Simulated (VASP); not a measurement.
# Os (P6_3/mmc) in VASP: single point with PBEsol

Aim: the single point of Os with PBEsol.

Everything below comes from runs of VASP 6.6.1. Logs are shortened: lines on timing, memory, paths and dates and some standing lists are left out, and cuts for length are marked.

## (1) The cell of the first run

Symmetry: P6_3/mmc, No. 194, hexagonal system. The conventional cell has a = 2.727 Å, b = 2.727 Å, c = 4.313 Å, α = 90.00°, β = 90.00°, γ = 120.00°. Within 3.5 Å of Os (site symmetry -6m2) lie 12 Os at 2.67 to 2.73 Å.

## (2) Single point, PBEsol

Input file INCAR:

```
PREC = Accurate
ENCUT = 600
EDIFF = 1E-6
ISMEAR = 0
SIGMA = 0.1
LREAL = F
LASPH = T
NELM = 120
ALGO = Normal
ISIF = 2
LWAVE = F
LCHARG = F
GGA = PS
NBANDS = 15
GGA_COMPAT = F
```

Input file KPOINTS:

```
Automatic mesh
0
Gamma
  6 6 4
```

Input file POSCAR:

```
Os
1.0
    2.7272715360      0.0000000029      0.0000000000
   -1.3636357705      2.3618864317      0.0000000000
    0.0000000000      0.0000000000      4.3134529969
Os
2
Direct
    0.3333333333      0.6666666667      0.2500000000
    0.6666666667      0.3333333333      0.7500000000
```

Potentials or basis: VASP PAW PBE potentials, release 64 (Os).

On the command line:

```
$ cat potpaw_PBE.64/Os/POTCAR > POTCAR
$ mpirun -np 1 vasp_std > vasp.out
```

OUTCAR:

```text
PREC = Accurate
   ENCUT = 600
   EDIFF = 1E-6
   ISMEAR = 0
   LREAL = F
   LASPH = T
   NELM = 120
   ISIF = 2
   GGA = PS

 ion  position               nearest neighbor table
   1  0.333  0.667  0.250-   2 2.67   2 2.67   2 2.67   2 2.67   2 2.67   2 2.67
   2  0.667  0.333  0.750-   1 2.67   1 2.67   1 2.67   1 2.67   1 2.67   1 2.67

  LATTYP: Found a hexagonal cell.
 ALAT       =     2.7272715360
 C/A-ratio  =     1.5816001230

  Lattice vectors:

 A1 = (   2.7272715360,   0.0000000029,   0.0000000000)
 A2 = (  -1.3636357705,   2.3618864317,   0.0000000000)
 A3 = (   0.0000000000,   0.0000000000,   4.3134529969)

Analysis of symmetry for initial positions (statically):
=====================================================================
 Subroutine PRICEL returns:
 Original cell was already a primitive cell.

 Routine SETGRP: Setting up the symmetry group for a
 hexagonal supercell.

 Subroutine GETGRP returns: Found 24 space group operations
 (whereof 12 operations were pure point group operations)
 out of a pool of 24 trial point group operations.

The static configuration has the point symmetry D_3d.
 The point group associated with its full space group is D_6h.

Analysis of symmetry for dynamics (positions and initial velocities):
=====================================================================
 Subroutine PRICEL returns:
 Original cell was already a primitive cell.

 Routine SETGRP: Setting up the symmetry group for a
 hexagonal supercell.

 Subroutine GETGRP returns: Found 24 space group operations
 (whereof 12 operations were pure point group operations)
 out of a pool of 24 trial point group operations.

The dynamic configuration has the point symmetry D_3d.
 The point group associated with its full space group is D_6h.

 Subroutine INISYM returns: Found 24 space group operations
 (whereof 12 operations are pure point group operations),
 and found     1 'primitive' translations

----------------------------------------------------------------------------------------

                                     Primitive cell

  volume of cell :      27.7851

  direct lattice vectors                    reciprocal lattice vectors
     2.727271536  0.000000003  0.000000000     0.366666827  0.211695192  0.000000000
    -1.363635770  2.361886432  0.000000000    -0.000000000  0.423390382  0.000000000
     0.000000000  0.000000000  4.313452997     0.000000000  0.000000000  0.231832826

  length of vectors
[... 88 lines left out ...]
   PSTRESS=    0.0 pullay stress
   NELECT =      16.0000    total number of electrons
   NUPDOWN=      -1.0000    fix difference up-down
   EMIN   =  10.00;   EMAX   =-10.00  energy-range for DOS
   EFERMI =   0.00;   METHOD = LEGACY
   ISMEAR =     0;   SIGMA  =   0.10  broadening in eV -4-tet -1-fermi 0-gaus
   EFERMI_NEDOS =   21; number of points for ismear=-14 and -15
   IALGO  =     38    algorithm
   IMIX   =      4    mixing-type and parameters
     AMIX     =   0.40;   BMIX     =  1.00
     AMIX_MAG =   1.60;   BMIX_MAG =  1.00
  volume/ion in A,a.u.               =      13.89        93.75
  Fermi-wavevector in a.u.,A,eV,Ry     =   1.362001  2.573808 25.239433  1.855046
  Thomas-Fermi vector in A             =   2.488528
   LORBIT       =      0    0 simple, 1 ext, 2 COOP (PROOUT), +10 PAW based schemes
   GGA     = PS    functional components
   LHFCALC =     F    Hartree Fock is set to
   AEXX    =    0.0000 exact exchange contribution
   IVDW    =     0    specifies the selected vdW correction
   LEPSILON=     F    determine dielectric tensor
   LRPA    =     F    only Hartree local field effects (RPA)
 non-spin polarized calculation
 Gauss-broadening in eV      SIGMA  =   0.10
  energy-cutoff  :      600.00
  volume of cell :       27.79
 maximum number of plane-waves:       965
 NGX is ok and might be reduce to    24

 number of electron      16.0000001 magnetization

 Free energy of the ion-electron system (eV)
  ---------------------------------------------------
  ext. energy  EPLUGINS =         0.00000000
  ---------------------------------------------------
  free energy    TOTEN  =       -24.40979133 eV

  energy without entropy =      -24.39882850  energy(sigma->0) =      -24.40430991

 E-fermi :   9.7519     XC(G=0): -14.1963

 val. band max:        9.5603102183   @ k =   0.3333   0.0000   0.2500
 cond. band min:       9.7743449775   @ k =   0.3333   0.3333   0.2500
 fundamental gap:      0.2140347593
 Fermi energy:         9.7518532240

 k-point     1 :       0.0000    0.0000    0.0000
  band No.  band energies     occupation
      1      -1.6434      2.00000
      2       1.5079      2.00000
      3       6.2997      2.00000
      4       6.2997      2.00000
      5       6.5453      2.00000
      6       7.1504      2.00000
      7       7.1504      2.00000
      8       7.8348      2.00000
      9       7.8348      2.00000
     10       9.4033      2.00000
     11      11.1143      0.00000
     12      11.1143      0.00000
     13      18.5156      0.00000
     14      23.4501      0.00000
[... 347 lines left out ...]
      2       3.4936      2.00000
      3       4.3865      2.00000
      4       4.3865      2.00000
      5       5.9209      2.00000
      6       5.9209      2.00000
      7       8.0198      2.00000
      8       8.0198      2.00000
      9      11.0537      0.00000
     10      11.0537      0.00000
     11      17.8145      0.00000
     12      17.8145      0.00000
     13      18.8752      0.00000
     14      18.8752      0.00000
     15      20.8683      0.00000

------------------------ aborting loop because EDIFF is reached ----------------------------------------

  FORCE on cell =-STRESS in cart. coord.  units (eV):
  Direction    XX          YY          ZZ          XY          YZ          ZX
  --------------------------------------------------------------------------------------
  -------------------------------------------------------------------------------------
  Total        0.6619099      0.6619099     -0.6199113      0.0000000     -0.0000000      0.0000000
  in kB       38.1677886     38.1677885    -35.7460194      0.0000000     -0.0000000      0.0000000
  external PRESSURE =      13.5298526 kB  Pullay stress =       0.0000000 kB

 VOLUME and BASIS-vectors are now :
 -----------------------------------------------------------------------------
  energy-cutoff  :      600.00
  volume of cell :       27.79
      direct lattice vectors                 reciprocal lattice vectors
     2.727271536  0.000000003  0.000000000     0.366666827  0.211695192  0.000000000
    -1.363635770  2.361886432  0.000000000    -0.000000000  0.423390382  0.000000000
     0.000000000  0.000000000  4.313452997     0.000000000  0.000000000  0.231832826

 POSITION                                       TOTAL-FORCE (eV/Angst)
 -----------------------------------------------------------------------------------
     -0.00000      1.57459      1.07836        -0.000000      0.000000      0.000000
      1.36364      0.78730      3.23509         0.000000     -0.000000      0.000000
 -----------------------------------------------------------------------------------
    total drift:                                0.000000     -0.000000     -0.000000

  FREE ENERGIE OF THE ION-ELECTRON SYSTEM (eV)
  ---------------------------------------------------
  free  energy   TOTEN  =       -24.4097913254 eV

  energy  without entropy=      -24.3988285003  energy(sigma->0) =      -24.40430991
```

OSZICAR:

```text
N       E                     dE             d eps       ncg     rms          rms(c)
DAV:   1     0.119797221894E+03    0.11980E+03   -0.82281E+03   630   0.117E+03
DAV:   2    -0.201311260480E+02   -0.13993E+03   -0.12134E+03   630   0.349E+02
DAV:   3    -0.259240249006E+02   -0.57929E+01   -0.56226E+01   840   0.645E+01
DAV:   4    -0.259679587363E+02   -0.43934E-01   -0.43874E-01   693   0.573E+00
DAV:   5    -0.259682193448E+02   -0.26061E-03   -0.26060E-03   869   0.399E-01    0.246E+01
DAV:   6    -0.247753319366E+02    0.11929E+01   -0.99599E-01   798   0.857E+00    0.110E+01
DAV:   7    -0.244197048944E+02    0.35563E+00   -0.67700E-01   798   0.696E+00    0.530E-01
DAV:   8    -0.244124977073E+02    0.72072E-02   -0.68742E-03   630   0.612E-01    0.290E-01
DAV:   9    -0.244097907398E+02    0.27070E-02   -0.13144E-03   791   0.393E-01    0.588E-02
DAV:  10    -0.244098175819E+02   -0.26842E-04   -0.62579E-05   763   0.712E-02    0.115E-02
DAV:  11    -0.244097918638E+02    0.25718E-04   -0.57035E-06   721   0.256E-02    0.165E-03
DAV:  12    -0.244097913254E+02    0.53840E-06   -0.11100E-07   399   0.345E-03
   1 F= -.24409791E+02 E0= -.24404310E+02  d E =-.109628E-01
```

Wall time 13 s (1 thread of AMD EPYC (Zen 3), shared host); peak memory 0.12 GiB.

What came out:

```yaml
Free_energy: -24.4098 eV
Pressure: 1.4 GPa
Band_gap_on_the_k_mesh: zero (bands 8 and 9 overlap by 3.65 eV)
```

Caveat: the k points lie up to 0.44 Å⁻¹ apart, too coarse for converged energies and pressures of a metal; the PAW data sets were made with another functional, which shifts forces and pressure a little; spin-orbit coupling is left out, which moves the levels of the heavy elements.

The gap in the log of VASP goes by the Fermi energy; the results here count the filled bands.